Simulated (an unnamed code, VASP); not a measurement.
# Pb in VASP and in the unnamed code

File INCAR:

```
SYSTEM = Pb
  PREC = Accurate
  ENCUT = 500
  EDIFF = 1E-7
  ISMEAR = 0
  SIGMA = 0.1
  LREAL = .FALSE.
  LASPH = .TRUE.
  NELM = 120
  ALGO = Normal
  ISIF = 3
  LWAVE = .FALSE.
  LCHARG = .FALSE.
  GGA = PE
  IBRION = 2
  NSW = 80
  EDIFFG = -0.05
  GGA_COMPAT = .FALSE.
  NELMIN = 4
```

KPOINTS

```
regular mesh
0
G
  8 8 8
  0 0 0
```

Contents of POSCAR:

```
Pb
1.0
    0.0000000000      1.9641654309      1.9641654309
    1.9641654309      0.0000000000      1.9641654309
    1.9641654309      1.9641654309      0.0000000000
Pb
1
Direct
    0.0000000000      0.0000000000      0.0000000000
```

Input for the unnamed code:

```yaml
crystal:
  lattice:
    - [0.0, 1.9641654309, 1.9641654309]
    - [1.9641654309, 0.0, 1.9641654309]
    - [1.9641654309, 1.9641654309, 0.0]
  atoms:
    - { symbol: Pb, position: [0.0, 0.0, 0.0] }
basis:
  ecutwfc: 420
kpoints:
  mp_grid: { grid: [8, 8, 8] }
hamiltonian:
  xc: pbe
scf:
  occupations: { method: gaussian, width: 0.1 }
output:
  forces: true
  stress: true
  eigenvalues: true
relax:
  adjacent_minimum: "off"
  f_tol: 0.05
  max_steps: 60
  cell: { stress_tol: 0.5 }
```

Alike in both runs: task relaxation of cell and atoms; functional PBE; k mesh 8 × 8 × 8; occupations gaussian, width 0.1 eV; no spin polarisation.

|  | VASP | unnamed code |
| --- | --- | --- |
| version | VASP 6.6.1 | unnamed code |
| potentials or method | VASP PAW PBE potentials, release 64 (Pb_d), cutoff 500 eV | scalar-relativistic, plane waves, PAW |
| valence electrons in the cell | 14 | 14 |

The unnamed code gave:

| Quantity | Value |
| --- | --- |
| gap on the k mesh at the Fermi level, each at its own relaxed structure (eV) | none |
| relaxed volume (Å³/atom) | 31.98 |
| relaxed cell length with the largest relative difference (Å) | 3.563 |

**Question.** Estimate VASP's values.

**Answer.** gap on the k mesh at the Fermi level, each at its own relaxed structure (eV): none; relaxed volume (Å³/atom): 31.60; relaxed cell length with the largest relative difference (Å): 3.549.

A gap of «none» marks a metal or a gap that the smearing closes.

Spin-orbit coupling is off throughout. Noted on VASP's run: the volume moved by over 15 %.

Cost of the runs:

|  | VASP | unnamed code |
| --- | --- | --- |
| wall time | not given | 18 s |
| run on | 1 core | 1 thread |
| processor | Intel Xeon Platinum 8375C (Ice Lake) | AMD EPYC (Zen 3) |
| launch command | `mpirun -np 1 vasp_std > vasp.out` | `dft run input.yaml --threads 1 --pin off --max-ram 2560MiB --backend cpu --events-out ev --progress --plain --runs-dir out` |

Each run was timed once on a host shared with other jobs, which can slow it. The unnamed code's time covers its whole relaxation, of 12 steps. The unnamed code was a development build. These times show the scale of the cost.
